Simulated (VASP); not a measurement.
The system is Tb2N.

```xyz
6
Lattice="3.5279 0.0000 0.0000 0.0000 3.5279 0.0000 0.0000 0.0000 10.1738" Properties=species:S:1:pos:R:3 pbc="T T T"
Tb    0.0000    1.7640    1.2717
Tb    0.0000    1.7640    6.3586
Tb    1.7640    0.0000    3.8152
Tb    1.7640    0.0000    8.9020
N     0.0000    0.0000    0.0000
N     1.7640    1.7640    5.0869
```

The cell was generated, and may not be a known phase.

| Quantity | Value |
| --- | --- |
| Program | VASP 6.6.1 |
| Task | relaxation of cell and atoms |
| Functional | PBE |
| Potentials or basis | VASP PAW PBE potentials, release 64 (Tb_3, N), 4f in core |
| Cutoff | 600 eV |
| k mesh | 6 × 6 × 2 |
| Occupations | gaussian, width 0.1 eV |
| Spin | no spin polarisation |

At the start: pressure 14.1 GPa; volume 21.10 Å³/atom.

Problem. How do energy, volume and symmetry change on relaxing?

Solution. Over 10 steps the energy falls by 194.6 meV/atom and the volume is 25.96 Å³/atom (+23.0 %); space group P4_2/nmc (No. 137, to 0.1 Å) before and after.

Step by step:
| step | energy change (eV) | largest force (eV/Å) | pressure (GPa) | volume (Å³) |
| --- | --- | --- | --- | --- |
| 1 | 0.0000 | 0.1952 | 14.11 | 126.62 |
| 2 | -0.4601 | 1.6268 | -6.76 | 163.81 |
| 3 | -0.8247 | 1.1765 | -0.39 | 147.40 |
| 4 | -1.0371 | 0.6678 | -0.26 | 150.06 |
| 5 | -1.1570 | 0.0473 | 0.34 | 153.54 |
| 6 | -1.1610 | 0.0795 | 0.53 | 154.29 |
| 7 | -1.1609 | 0.1027 | 0.56 | 154.43 |
| 8 | -1.1632 | 0.0483 | -0.73 | 157.29 |
| 9 | -1.1654 | 0.0140 | -0.21 | 156.10 |
| 10 | -1.1674 | 0.0243 | -0.08 | 155.79 |

Final structure:
```cif
data_structure
_symmetry_space_group_name_H-M 'P 1'
_symmetry_Int_Tables_number 1
_cell_length_a 3.6964
_cell_length_b 3.6964
_cell_length_c 11.4017
_cell_angle_alpha 90.000
_cell_angle_beta 90.000
_cell_angle_gamma 90.000
_cell_volume 155.79
loop_
_atom_site_label
_atom_site_type_symbol
_atom_site_fract_x
_atom_site_fract_y
_atom_site_fract_z
_atom_site_occupancy
Tb1 Tb 0.00000 0.50000 0.11159 1
Tb2 Tb 0.00000 0.50000 0.61159 1
Tb3 Tb 0.50000 0.00000 0.38841 1
Tb4 Tb 0.50000 0.00000 0.88841 1
N1 N 0.00000 0.00000 0.00000 1
N2 N 0.50000 0.50000 0.50000 1
```

Caveat: the volume moved by over 15 % at a fixed basis, so the end points are rough; the run has no spin polarisation.

The PBE cell relaxation behind this (6 atoms in its input) took 6.2 min of wall time on one MPI rank of Intel Xeon 6975P-C (Granite Rapids). Command: `mpirun -np 1 vasp_std > vasp.out`. The host was shared, so the time is rough.
